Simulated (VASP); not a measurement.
Input of a VASP 6.6.1 run:

The input POSCAR:

```
I
1.0
    3.5900000000      0.0000000000      0.0000000000
   -1.7950000000      3.1090311996      0.0000000000
    0.0000000000      0.0000000000      5.8624700000
I
2
Direct
    0.3333333333      0.6666666667      0.2500000000
    0.6666666667      0.3333333333      0.7500000000
```

Contents of INCAR.step1:

```
SYSTEM = I
ALGO = Normal ; EDIFF = 1E-4
ENCUT = 600 ; GGA = PE
ISMEAR = -1 ; LASPH = .True.
LCHARG = .False. ; LREAL = .False.
LWAVE = .True. ; NELM = 60
PREC = Accurate ; SIGMA = 0.05
```

INCAR.step2

```
SYSTEM = I
ALGO = Normal ; EDIFF = 1E-7
EDIFFG = -0.01 ; ENCUT = 600
IBRION = 2 ; ISIF = 3
ISMEAR = -1 ; ISTART = 1
LASPH = .True. ; LCHARG = .False.
LMIXTAU = .True. ; LREAL = .False.
LWAVE = .False. ; METAGGA = R2SCAN
NELM = 60 ; NSW = 80
PREC = Accurate ; PSTRESS = 400.0
SIGMA = 0.05
```

KPOINTS

```
k-points
0
Gamma
  7 7 4
  0 0 0
```

Potentials or basis: VASP PAW PBE potentials, release 64 (I).

Run with:

```bash
$ cat potpaw_PBE.64/I/POTCAR > POTCAR
$ cp INCAR.step1 INCAR
$ mpirun -np 1 vasp_std > vasp.out
$ cp INCAR.step2 INCAR
$ mpirun -np 1 vasp_std > vasp.out
```

Q: Predict the relaxed volume.

A: 22.11 Å³/atom.

Q: Estimate the relaxed cell.

A: a = 3.077 Å, b = 3.077 Å, c = 5.392 Å, α = 90.00°, β = 90.00°, γ = 120.00°.

Q: What does it give for the band gap on the k mesh?

A: Zero (bands 7 and 8 overlap by 5.21 eV).

Step by step:
```tsv
step	energy change (eV)	largest force (eV/Å)	pressure (GPa)	volume (Å³)
1	0.0000	0.0000	2.75	65.43
2	50.6075	0.0000	1134.57	16.60
3	0.2947	0.0000	9.64	57.28
4	0.6955	0.0000	16.98	52.35
5	2.4205	0.0000	45.72	42.87
6	2.0203	0.0000	39.14	44.38
7	2.1116	0.0000	40.63	44.01
8	1.9908	0.0000	38.65	44.49
9	2.0225	0.0000	39.17	44.37
10	2.0106	0.0000	38.98	44.41
11	1.9764	0.0000	38.48	44.53
12	1.9145	0.0000	37.68	44.77
13	1.8225	0.0000	36.59	45.18
14	1.8912	0.0000	37.41	44.85
15	1.8516	0.0000	36.94	45.02
16	1.8782	0.0000	37.26	44.90
17	1.8901	0.0000	37.49	44.85
18	1.9047	0.0000	37.76	44.79
19	1.9237	0.0000	38.07	44.71
20	1.9816	0.0000	38.99	44.47
21	2.1018	0.0000	40.91	43.98
22	2.0419	0.0000	39.96	44.22
23	2.0391	0.0000	39.92	44.23
24	2.0395	0.0000	39.92	44.23
25	2.0407	0.0000	39.95	44.23
```

Caveat: the cell is relaxed towards a set pressure, so the run minimises the enthalpy, not the energy; the volume moved by over 15 % at a fixed basis, so the end points are rough; the PAW data sets were made with another functional, which shifts forces and pressure a little; spin-orbit coupling is left out, which moves the levels of the heavy elements.

Timing: the r2SCAN cell relaxation behind this (2 atoms in its input) needed 24 min on one MPI rank of Intel Xeon Platinum 8259CL (Skylake/Cascade Lake). The host was shared with other jobs.
